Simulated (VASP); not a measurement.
Wanted: the native input for a VASP 6.6.1 run.

```
Task                   : single point
Functional             : LDA
Potentials or basis    : VASP PAW LDA potentials, release 64 (Mg, O)
Cutoff                 : 520 eV
k mesh                 : 8 × 5 × 1
Occupations            : gaussian, width 0.1 eV
Spin                   : no spin polarisation
Dipole correction      : yes
Further INCAR settings : ALGO = Normal; EDIFF = 1e-07; NBANDS = 15
```

The structure of Mg4O lies in POSCAR:

```
Mg4O
1.0
    3.1466128697      0.0000000000      0.0000000000
    0.0000000000      5.0388886589      0.0000000000
    0.0000000000      0.0000000000     20.5846139733
Mg O
4 1
Direct
    0.0000000000      0.7500000000      0.1943198937
    0.5000000000      0.2500000000      0.2384474589
    0.5000000000      0.7500000000      0.3306067122
    0.0000000000      0.2500000000      0.3684603453
    0.0000000000      0.2500000000      0.4962256755
```

One way to write it, as run:

INCAR

```
PREC = Accurate
ENCUT = 520
EDIFF = 1E-7
ISMEAR = 0
SIGMA = 0.1
LREAL = F
LASPH = T
NELM = 60
ALGO = Normal
ISIF = 2
LWAVE = F
LCHARG = T
LDIPOL = T
IDIPOL = 3
DIPOL = 0.5 0.5 0.326
LELF = T
LVHAR = T
LVACPOTAV = T
NBANDS = 15
```

KPOINTS

```
Automatic mesh
0
Gamma
  8 5 1
```

Potentials or basis: VASP PAW LDA potentials, release 64 (Mg, O).

Run with:

```bash
$ cat potpaw_LDA.64/Mg/POTCAR potpaw_LDA.64/O/POTCAR > POTCAR
$ mpirun -np 1 vasp_std > vasp.out
```

It gave:

```json
{
  "Largest force": "2.387 eV/Å",
  "Band gap on the k mesh": "zero (bands 7 and 8 overlap by 0.23 eV)"
}
```

Run time: 110 s on 1 thread of Intel Xeon 8481C, with other jobs on the host, peak memory 0.34 GiB.
